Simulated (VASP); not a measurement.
**La2TeC2: single point with PBE**

Crystal: La2TeC2.

```
La Te C
1.0
    -3.17389    3.17389    3.17459
     3.17389   -3.17389    3.17459
     3.17389    3.17389   -3.17459
La Te C
2 1 2
Direct
  0.75000 0.25000 0.50000
  0.25000 0.75000 0.50000
  0.50000 0.50000 0.00000
  0.89724 0.89724 0.00000
  0.10276 0.10276 0.00000
```

```yaml
Program: VASP 6.6.1
Task: single point
Functional: PBE
Potentials_or_basis: VASP PAW PBE potentials, release 64 (La, Te, C)
Cutoff: 520 eV
k_mesh: 6 × 6 × 6
Occupations: gaussian, width 0.0107 eV
Spin: no spin polarisation
Dipole_correction: no
k_mesh_for_the_DOS: 9 × 9 × 9
Occupations_for_the_DOS: tetrahedron
Further_INCAR_settings: ALGO = Normal; EDIFF = 1e-06; NBANDS = 26
```

| Quantity | Value |
| --- | --- |
| Valence electrons inside the program's atomic spheres | La 8.66; Te 3.27; C 2.38 |

Levels at points of the mesh, in eV from the Fermi level:
| k point | band 14 | band 15 | band 16 | band 17 | band 18 | band 19 | band 20 | band 21 | band 22 | band 23 |
| --- | --- | --- | --- | --- | --- | --- | --- | --- | --- | --- |
| (0.00, 0.00, 0.00) | -4.13 | -4.13 | -3.21 | -1.36 | -1.26 | 0.07 | 0.78 | 0.81 | 0.81 | 0.97 |

Wall time 7.2 min on 1 thread of Intel Xeon 8481C (shared host), peak memory 0.45 GiB.

Caveat: spin-orbit coupling is left out, which moves the levels of the heavy elements.
